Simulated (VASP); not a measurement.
Set up this calculation in VASP 6.6.1, as the native input.

```
Task                   : single point
Functional             : PBE
Potentials or basis    : VASP PAW PBE potentials, release 64 (Tm_3, I), 4f in core
Cutoff                 : 500 eV
k mesh                 : 3 × 3 × 3
Occupations            : gaussian, width 0.2 eV
Spin                   : no spin polarisation
Dipole correction      : no
Further INCAR settings : ALGO = Normal; EDIFF = 1e-06; NBANDS = 26
```

The structure of TmI4 lies in POSCAR:

```
TmI4
1.0
    6.2566419500      0.0000000000      0.0000000000
    0.0000000000      6.2566419500      0.0000000000
    0.0000000000      0.0000000000      6.2566419500
Tm I
1 4
Direct
    0.5000000000      0.5000000000      0.5000000000
    0.5000000000      0.0000000000      0.0000000000
    0.0000000000      0.5000000000      0.0000000000
    0.0000000000      0.0000000000      0.5000000000
    0.0000000000      0.0000000000      0.0000000000
```

The cell was generated, and may not be a known phase.

The input as run:

INCAR

```
  ALGO = Normal
  EDIFF = 1E-6
  ENCUT = 500
  GGA = PE
  GGA_COMPAT = F
  ISIF = 2
  ISMEAR = 0
  LASPH = T
  LCHARG = T
  LELF = T
  LMAXMIX = 6
  LREAL = F
  LVHAR = T
  LWAVE = F
  NBANDS = 26
  NELM = 200
  PREC = Accurate
  SIGMA = 0.2
```

KPOINTS

```
k-points
0
Gamma
  3 3 3
```

Potentials or basis: VASP PAW PBE potentials, release 64 (Tm_3, I), 4f in core.

Launch:

```bash
$ cat potpaw_PBE.64/Tm_3/POTCAR potpaw_PBE.64/I/POTCAR > POTCAR
$ mpirun -np 1 vasp_std > vasp.out
```

It gave:

```
Pressure               : -0.1 GPa
Band gap on the k mesh : zero (an odd number of electrons rules out a gap without spin polarisation)
```

Caveat: spin-orbit coupling is left out, which moves the levels of the heavy elements; the 4f electrons are frozen in the core, so they carry no moment and show no levels; an odd number of electrons without spin polarisation forces a metal; a magnetic or distorted state may lie lower; the run has no spin polarisation.

It took 36 s on 1 thread of AMD EPYC 9R45 96-Core Processor (Zen 5), on a shared host, peak memory 0.28 GiB.
